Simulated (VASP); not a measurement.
Set up this calculation in VASP 6.6.1, as the native input.

```yaml
Task: single point
Functional: LDA
Potentials_or_basis: VASP PAW LDA potentials, release 64 (Pt, Se)
Cutoff: 400 eV
k_mesh: 15 × 15 × 1
Occupations: gaussian, width 0.1 eV
Spin: no spin polarisation
Dipole_correction: yes
Further_INCAR_settings: ALGO = Normal; EDIFF = 1e-06; NBANDS = 18; NELMDL = -8
```

The structure of PtSe2 lies in POSCAR:

```
PtSe2
1.0
    3.5658272157      0.0000000000      0.0000000000
   -1.7829136079      3.0880969543      0.0000000000
    0.0000000000      0.0000000000     32.0000000000
Pt Se
1 2
Direct
    0.0000000000      0.0000000000      0.5000000000
    0.3333333333      0.6666666667      0.5471112701
    0.3333333333      0.6666666667      0.4528887299
```

One way to write it, as run:

INCAR

```
SYSTEM = PtSe2
  PREC = Accurate
  ENCUT = 400
  EDIFF = 1E-6
  ISMEAR = 0
  SIGMA = 0.1
  LREAL = .FALSE.
  LASPH = .TRUE.
  NELM = 120
  ALGO = Normal
  ISIF = 2
  LWAVE = .FALSE.
  LCHARG = .FALSE.
  LDIPOL = .TRUE.
  IDIPOL = 3
  DIPOL = 0.5 0.5 0.500
  GGA = CA
  NBANDS = 18
  GGA_COMPAT = .FALSE.
  NELMDL = -8
```

KPOINTS

```
regular mesh
0
G
  15 15 1
  0 0 0
```

Potentials or basis: VASP PAW LDA potentials, release 64 (Pt, Se).

The run is started by

```bash
$ cat potpaw_LDA.64/Pt/POTCAR potpaw_LDA.64/Se/POTCAR > POTCAR
$ mpirun -np 1 vasp_std > vasp.out
```

Results of the run:

The largest force is 0.579 eV/Å and the band gap on the k mesh is zero (bands 11 and 12 overlap by 0.97 eV).

Caveat: spin-orbit coupling is left out, which moves the levels of the heavy elements.

It took 4.1 min on 1 thread of Intel Xeon 8259CL (shared host), peak memory 0.34 GiB.
